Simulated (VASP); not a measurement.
# Te2Mo (P6_3/mmc) in VASP: further runs

Aim: see how the results for Te2Mo move with the level of theory and the settings. Levels: PBE+D2, PBE+TS, PBEsol. Tasks: single point.

Program: VASP 6.6.1. These are calculated values, not measurements. Logs are shortened: lines on timing, memory, paths and dates and some standing lists are left out, and cuts for length are marked.

**Experimental background.**

“Broadband infrared study of pressure-tunable Fano resonance and metallization transition in 2H-MoTe2”, 2022, pmc:9569381 quotes, for a bulk crystal of Te2Mo at 300 K: band gap 0.88 ± 0.05 eV (indirect).

The results are compared with them further down.

**1. The cell of the first run**

It takes space group P6_3/mmc (No. 194, hexagonal). The conventional cell has a = 3.518 Å, b = 3.518 Å, c = 13.974 Å, α = 90.00°, β = 90.00°, γ = 120.00°. Within 3.7 Å of Te (site symmetry 3m) lie 3 Mo at 2.72 Å and 7 Te at 3.52 to 3.61 Å. Within 3.6 Å of Mo (site symmetry -6m2) lie 6 Te at 2.72 Å and 6 Mo at 3.52 Å.

**2. Single point, PBE+D2**

Contents of INCAR:

```
  PREC = Accurate
  ENCUT = 520
  EDIFF = 1E-7
  ISMEAR = 0
  SIGMA = 0.02
  LREAL = F
  LASPH = T
  ALGO = Normal
  NELM = 100
  ISIF = 2
  LWAVE = F
  LCHARG = F
  IVDW = 1
```

Contents of KPOINTS:

```
k-points
0
Gamma
  6 6 2
```

Contents of POSCAR:

```
Te2Mo
1.0
    3.5182000000      0.0000000000      0.0000000000
   -1.7591000000      3.0468505756      0.0000000000
    0.0000000000      0.0000000000     13.9736000000
Te Mo
4 2
Direct
    0.6666666667      0.3333333333      0.3790000000
    0.3333333333      0.6666666667      0.8790000000
    0.6666666667      0.3333333333      0.1210000000
    0.3333333333      0.6666666667      0.6210000000
    0.6666666667      0.3333333333      0.7500000000
    0.3333333333      0.6666666667      0.2500000000
```

Potentials or basis: VASP PAW PBE potentials, release 64 (Te, Mo_sv).

On the command line:

```bash
> cat potpaw_PBE.64/Te/POTCAR potpaw_PBE.64/Mo_sv/POTCAR > POTCAR
> mpirun -np 1 vasp_std > vasp.out
```

OUTCAR:

```text
PREC = Accurate
   ENCUT = 520
   EDIFF = 1E-7
   ISMEAR = 0
   LREAL = F
   LASPH = T
   NELM = 100
   ISIF = 2
   IVDW = 1
  IVDW =   1

 Found     14 irreducible k-points:

 Following reciprocal coordinates:
            Coordinates               Weight
  0.000000  0.000000  0.000000      1.000000
  0.166667  0.000000  0.000000      6.000000
  0.333333  0.000000  0.000000      6.000000
  0.500000  0.000000  0.000000      3.000000
  0.166667  0.166667  0.000000      6.000000
  0.333333  0.166667  0.000000     12.000000
   k-points           NKPTS =     14   k-points in BZ     NKDIM =     14   number of bands    NBANDS=     31
   number of dos      NEDOS =    301   number of ions     NIONS =      6
   total plane-waves  NPLWV =  84672
   dimension x,y,z NGX =    28 NGY =   28 NGZ =  108
   dimension x,y,z NGXF=    56 NGYF=   56 NGZF=  216
   ions per type =               4   2
   NGX,Y,Z   is equivalent  to a cutoff of  13.23, 13.23, 12.85 a.u.
   NGXF,Y,Z  is equivalent  to a cutoff of  26.46, 26.46, 25.70 a.u.
 SYSTEM =  unknown system
   PREC   = accura    normal or accurate (medium, high low for compatibility)
   ISTART =      0    job   : 0-new  1-cont  2-samecut
   ICHARG =      2    charge: 1-file 2-atom 10-const
   ISPIN  =      1    spin polarized calculation?
   LNONCOLLINEAR =      F non collinear calculations
   LSORBIT =      F    spin-orbit coupling
   LASPH  =      T    aspherical Exc in radial PAW
   ENCUT  =  520.0 eV  38.22 Ry    6.18 a.u.   6.54  6.54 25.98*2*pi/ulx,y,z
   NELM   =    100;   NELMIN=  2; NELMDL= -5     # of ELM steps
   EDIFF  = 0.1E-06   stopping-criterion for ELM
   LREAL  =      F    real-space projection
   EDIFFG = 0.1E-05   stopping-criterion for IOM
   NSW    =      0    number of steps for IOM
   IBRION =     -1    ionic relax: 0-MD 1-quasi-New 2-CG
   NFREE  =      0    steps in history (QN), initial steepest desc. (CG)
   ISIF   =      2    stress and relaxation
   ISYM   =      2    0-nonsym 1-usesym 2-fastsym
   POTIM  = 0.5000    time-step for ionic-motion
   TEBEG  =    0.0;   TEEND  =   0.0 temperature during run

   SCALEE = 1.0000    scale energy and forces
   PSTRESS=    0.0 pullay stress
   NELECT =      52.0000    total number of electrons
   NUPDOWN=      -1.0000    fix difference up-down
   EMIN   =  10.00;   EMAX   =-10.00  energy-range for DOS
   EFERMI =   0.00;   METHOD = LEGACY
   ISMEAR =     0;   SIGMA  =   0.02  broadening in eV -4-tet -1-fermi 0-gaus
   EFERMI_NEDOS =   21; number of points for ismear=-14 and -15
   IALGO  =     38    algorithm
   IMIX   =      4    mixing-type and parameters
     AMIX     =   0.40;   BMIX     =  1.00
     AMIX_MAG =   1.60;   BMIX_MAG =  1.00
  volume/ion in A,a.u.               =      24.96       168.47
  Fermi-wavevector in a.u.,A,eV,Ry     =   1.150578  2.174277 18.011787  1.323829
  Thomas-Fermi vector in A             =   2.287241
   LORBIT       =      0    0 simple, 1 ext, 2 COOP (PROOUT), +10 PAW based schemes
   GGA     = PE    functional components
   LHFCALC =     F    Hartree Fock is set to
   AEXX    =    0.0000 exact exchange contribution
   IVDW    =     1    specifies the selected vdW correction
   LEPSILON=     F    determine dielectric tensor
   LRPA    =     F    only Hartree local field effects (RPA)

   CSHIFT  =0.1000    complex shift for real part using Kramers Kronig

   OMEGAMAX=  -1.0    maximum frequency
 non-spin polarized calculation
 Gauss-broadening in eV      SIGMA  =   0.02
  energy-cutoff  :      520.00
  volume of cell :      149.79
 maximum number of plane-waves:      4095
 NGX is ok and might be reduce to    28

 number of electron      51.9999997 magnetization

 Free energy of the ion-electron system (eV)
  ---------------------------------------------------
  ext. energy  EPLUGINS =         0.00000000
  ---------------------------------------------------
  free energy    TOTEN  =       -35.98623500 eV

  energy without entropy =      -35.98623500  energy(sigma->0) =      -35.98623500

 E-fermi :   8.3591     XC(G=0): -10.4425

 val. band max:        8.1552967699   @ k =   0.0000   0.0000   0.0000
 cond. band min:       8.9777166080   @ k =   0.1667   0.1667   0.0000
 fundamental gap:      0.8224198381
 Fermi energy:         8.3590984530

 k-point     1 :       0.0000    0.0000    0.0000
  band No.  band energies     occupation
      1     -52.6641      2.00000
      2     -52.6641      2.00000
      3     -26.8341      2.00000
      4     -26.8341      2.00000
      5     -26.7063      2.00000
      6     -26.7063      2.00000
[... 23 lines left out ...]
     30      11.1894      0.00000
     31      11.2867      0.00000

 k-point     2 :       0.1667    0.0000    0.0000
  band No.  band energies     occupation
      1     -52.6616      2.00000
      2     -52.6616      2.00000
      3     -26.8268      2.00000
      4     -26.8268      2.00000
      5     -26.7391      2.00000
      6     -26.7391      2.00000
[... 23 lines left out ...]
     30      10.4875      0.00000
     31      10.5426      0.00000

 k-point     3 :       0.3333    0.0000    0.0000
  band No.  band energies     occupation
      1     -52.6567      2.00000
      2     -52.6567      2.00000
      3     -26.8123      2.00000
      4     -26.8123      2.00000
      5     -26.8041      2.00000
      6     -26.8041      2.00000
[... 23 lines left out ...]
     30       9.8802      0.00000
     31      10.3270      0.00000

 k-point     4 :       0.5000    0.0000    0.0000
  band No.  band energies     occupation
      1     -52.6543      2.00000
      2     -52.6543      2.00000
      3     -26.8363      2.00000
      4     -26.8363      2.00000
      5     -26.8050      2.00000
      6     -26.8050      2.00000
[... 23 lines left out ...]
     30       9.9396      0.00000
     31      10.7637      0.00000

 k-point     5 :       0.1667    0.1667    0.0000
  band No.  band energies     occupation
      1     -52.6580      2.00000
      2     -52.6580      2.00000
      3     -26.8159      2.00000
      4     -26.8159      2.00000
      5     -26.7819      2.00000
      6     -26.7819      2.00000
[... 23 lines left out ...]
     30       9.7502      0.00000
     31      10.1148      0.00000

 k-point     6 :       0.3333    0.1667    0.0000
  band No.  band energies     occupation
      1     -52.6543      2.00000
      2     -52.6543      2.00000
      3     -26.8200      2.00000
      4     -26.8200      2.00000
      5     -26.8050      2.00000
      6     -26.8050      2.00000
[... 23 lines left out ...]
     30       9.9139      0.00000
     31      10.0475      0.00000

 [... further k-points ...]

------------------------ aborting loop because EDIFF is reached ----------------------------------------

  DFT-D2 method for vdW energy calculation

  Number of pair interactions contributing to vdW energy:   73572

  Edisp (eV):   -2.56995

  FORCE on cell =-STRESS in cart. coord.  units (eV):
  Direction    XX          YY          ZZ          XY          YZ          ZX
  --------------------------------------------------------------------------------------
  -------------------------------------------------------------------------------------
  Total       0.78831     0.78831     1.43281     0.00000     0.00000     0.00000
  in kB       8.43194     8.43194    15.32566     0.00000     0.00000     0.00000
  external pressure =       10.73 kB  Pullay stress =        0.00 kB

 VOLUME and BASIS-vectors are now :
 -----------------------------------------------------------------------------
  energy-cutoff  :      520.00
  volume of cell :      149.79
      direct lattice vectors                 reciprocal lattice vectors
     3.518200000  0.000000000  0.000000000     0.284236257  0.164103880  0.000000000
    -1.759100000  3.046850576  0.000000000     0.000000000  0.328207759  0.000000000
     0.000000000  0.000000000 13.973600000     0.000000000  0.000000000  0.071563520

 POSITION                                       TOTAL-FORCE (eV/Angst)
 -----------------------------------------------------------------------------------
      1.75910      1.01562      5.29599        -0.000000     -0.000000      0.215284
     -0.00000      2.03123     12.28279         0.000000     -0.000000      0.215284
      1.75910      1.01562      1.69081        -0.000000      0.000000     -0.215284
     -0.00000      2.03123      8.67761        -0.000000     -0.000000     -0.215284
      1.75910      1.01562     10.48020        -0.000000      0.000000     -0.000000
     -0.00000      2.03123      3.49340         0.000000     -0.000000     -0.000000
 -----------------------------------------------------------------------------------
    total drift:                               -0.000000      0.000000     -0.000000

  FREE ENERGIE OF THE ION-ELECTRON SYSTEM (eV)
  ---------------------------------------------------
  free  energy   TOTEN  =       -38.5561886496 eV

  energy  without entropy=      -38.5561886496  energy(sigma->0) =      -38.55618865
```

It took 52 s on 1 thread of AMD EPYC 9R45 (Zen 5), shared host; peak memory 0.27 GiB.

Results:

```
Free energy                : -38.5562 eV
Pressure                   : 1.1 GPa
Largest force              : 0.215 eV/Å
Band gap on the k mesh     : 0.82 eV (least direct gap 1.04 eV)
Dispersion energy per atom : -0.428 eV
```

Forces in eV/Å, atoms in the order of the input:
```
Te   0.000  0.000  0.215
Te   0.000  0.000  0.215
Te   0.000  0.000 -0.215
Te   0.000  0.000 -0.215
Mo   0.000  0.000  0.000
Mo   0.000  0.000  0.000
```

Stress tensor (GPa, compression positive):
```
0.84 0.00 0.00
0.00 0.84 0.00
0.00 0.00 1.53
```

Levels at points of the mesh, in eV from the valence-band top:
```tsv
k point	band 23	band 24	band 25	band 26	band 27	band 28	band 29	band 30
(0.00, 0.00, 0.00)	-1.02	-1.02	-0.32	0.00	2.90	2.90	3.03	3.03
(0.50, 0.00, 0.00)	-1.01	-0.96	-0.61	-0.32	1.26	1.32	1.45	1.78
(0.00, 0.00, 0.50)	-1.04	-1.04	-0.08	-0.08	2.94	2.94	2.94	2.94
(0.50, 0.00, 0.50)	-0.97	-0.97	-0.46	-0.46	1.28	1.28	1.64	1.64
```

Caveat: spin-orbit coupling is left out, which moves the levels of the heavy elements. A hybrid or GW would open this gap; PBE tends to underestimate it.

**3. Single point, PBE+TS**

Changes to INCAR since step 2:

```diff
@@ -12,2 +12,2 @@
   LCHARG = F
-  IVDW = 1
+  IVDW = 2
```

KPOINTS is that of step 2.

POSCAR is that of step 2.

Potentials or basis: VASP PAW PBE potentials, release 64 (Te, Mo_sv).

On the command line:

```bash
> cat potpaw_PBE.64/Te/POTCAR potpaw_PBE.64/Mo_sv/POTCAR > POTCAR
> mpirun -np 1 vasp_std > vasp.out
```

Run time: 62 s. Hardware: 1 thread of AMD EPYC 9R45 (Zen 5), shared host; peak memory 0.26 GiB.

Results (log left out):

| Quantity | Value |
| --- | --- |
| Free energy | -38.1728 eV |
| Pressure | 0.5 GPa |
| Largest force | 0.106 eV/Å |
| Band gap on the k mesh | 0.82 eV (least direct gap 1.04 eV) |
| Hirshfeld charges | Te -0.04; Mo +0.08 e |
| Dispersion energy per atom | -0.364 eV |

Forces on the atoms (eV/Å):
```
Te   0.000  0.000  0.106
Te   0.000  0.000  0.106
Te   0.000  0.000 -0.106
Te   0.000  0.000 -0.106
Mo   0.000  0.000  0.000
Mo   0.000  0.000  0.000
```

Stress tensor (GPa, compression positive):
```
0.37 0.00 0.00
0.00 0.37 0.00
0.00 0.00 0.79
```

Levels at points of the mesh, in eV from the valence-band top:
```
           k point  band 24  band 25  band 26  band 27  band 28  band 29
(0.00, 0.00, 0.00)    -1.02    -0.32     0.00     2.90     2.90     3.03
(0.50, 0.00, 0.00)    -0.96    -0.61    -0.32     1.26     1.32     1.45
(0.00, 0.00, 0.50)    -1.04    -0.08    -0.08     2.94     2.94     2.94
(0.50, 0.00, 0.50)    -0.97    -0.46    -0.46     1.28     1.28     1.64
```

Caveat: spin-orbit coupling is left out, which moves the levels of the heavy elements.

**4. Single point, PBE+TS**

Changes to INCAR since step 3:

```diff
@@ -13 +13,2 @@
   IVDW = 2
+  LVDWSCS = T
```

KPOINTS is that of step 3.

POSCAR is that of step 3.

On the command line:

```bash
> cat potpaw_PBE.64/Te/POTCAR potpaw_PBE.64/Mo_sv/POTCAR > POTCAR
> mpirun -np 1 vasp_std > vasp.out
```

Run time: 75 s. Hardware: 1 thread of AMD EPYC 9R45 (Zen 5), shared host; peak memory 0.26 GiB.

It converged, with:

| Quantity | Value |
| --- | --- |
| Free energy | -38.2641 eV |
| Pressure | 0.7 GPa |
| Largest force | 0.284 eV/Å |
| Band gap on the k mesh | 0.82 eV (least direct gap 1.04 eV) |
| Hirshfeld charges | Te -0.04; Mo +0.08 e |
| Dispersion energy per atom | -0.380 eV |

Forces in eV/Å, atoms in the order of the input:
```
Te   0.000  0.000  0.284
Te   0.000  0.000  0.284
Te   0.000  0.000 -0.284
Te   0.000  0.000 -0.284
Mo   0.000  0.000  0.000
Mo   0.000  0.000  0.000
```

Stress tensor (GPa, compression positive):
```
0.81 0.00 0.00
0.00 0.81 0.00
0.00 0.00 0.54
```

Levels at points of the mesh, in eV from the valence-band top:
| k point | band 23 | band 24 | band 25 | band 26 | band 27 | band 28 | band 29 | band 30 |
| --- | --- | --- | --- | --- | --- | --- | --- | --- |
| (0.00, 0.00, 0.00) | -1.02 | -1.02 | -0.32 | 0.00 | 2.90 | 2.90 | 3.03 | 3.03 |
| (0.50, 0.00, 0.00) | -1.01 | -0.96 | -0.61 | -0.32 | 1.26 | 1.32 | 1.45 | 1.78 |
| (0.00, 0.00, 0.50) | -1.04 | -1.04 | -0.08 | -0.08 | 2.94 | 2.94 | 2.94 | 2.94 |
| (0.50, 0.00, 0.50) | -0.97 | -0.97 | -0.46 | -0.46 | 1.28 | 1.28 | 1.64 | 1.64 |

Caveat: spin-orbit coupling is left out, which moves the levels of the heavy elements.

[end of part 1 of 2]
